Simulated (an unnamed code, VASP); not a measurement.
**Rh: VASP beside the unnamed code**

The input INCAR:

```
ALGO = Normal
EDIFF = 1E-6
ENCUT = 500
GGA = PS
GGA_COMPAT = False
ISIF = 2
ISMEAR = 0
LASPH = True
LCHARG = False
LREAL = False
LWAVE = False
NBANDS = 14
NELM = 120
PREC = Accurate
SIGMA = 0.1
```

Contents of KPOINTS:

```
k-points
0
Gamma
  18 18 18
```

Contents of POSCAR:

```
Rh
1.0
   -1.5503774062      1.5503774062      1.5503774062
    1.5503774062     -1.5503774062      1.5503774062
    1.5503774062      1.5503774062     -1.5503774062
Rh
1
Direct
    0.0000000000      0.0000000000      0.0000000000
```

Input for the unnamed code:

```yaml
crystal:
  lattice:
    - [-1.5503774062, 1.5503774062, 1.5503774062]
    - [1.5503774062, -1.5503774062, 1.5503774062]
    - [1.5503774062, 1.5503774062, -1.5503774062]
  atoms:
    - { symbol: Rh, position: [0.0, 0.0, 0.0] }
basis:
  ecutwfc: 420
kpoints:
  mp_grid: { grid: [18, 18, 18] }
hamiltonian:
  xc: pbesol
scf:
  occupations: { method: gaussian, width: 0.1 }
output:
  forces: true
  stress: true
  eigenvalues: true
```

Alike in both runs: task single point; functional PBEsol; k mesh 18 × 18 × 18; occupations gaussian, width 0.1 eV; no spin polarisation.

|  | VASP | unnamed code |
| --- | --- | --- |
| version | VASP 6.6.1 | unnamed code |
| potentials or method | VASP PAW PBE potentials, release 64 (Rh_pv) | scalar-relativistic, plane waves, PAW |
| plane-wave cutoff (eV) | 500 | 420 |
| valence electrons in the cell | 15 | 17 |

|  | VASP | unnamed code | unnamed code less VASP |
| --- | --- | --- | --- |
| gap on the k mesh at the Fermi level (eV) | none | none | - |
| pressure (GPa) | -15.9 | -15.9 | -0.01 |

VASP's potentials were made for PBE, not for PBEsol. A gap of «none» marks a metal or a gap that the smearing closes. With one functional, cell and mesh, what is left measures potentials, basis and numerics. VASP's potentials hold 15 valence electrons a cell and the unnamed code's 17, so a difference there can come from the potentials and not from the codes.

How long it took:

- unnamed code: 5.1 s of wall time on 1 thread (processor not recorded), started by `dft run input.yaml --threads 1 --pin off --max-ram 1331MiB --backend cpu --events-out ev --progress --plain --runs-dir out`.

Each time is that of a single run on a host shared with other jobs, which can slow it. A run may also have computed things that aren't shown. The unnamed code was a development build. These times show the scale of the cost.
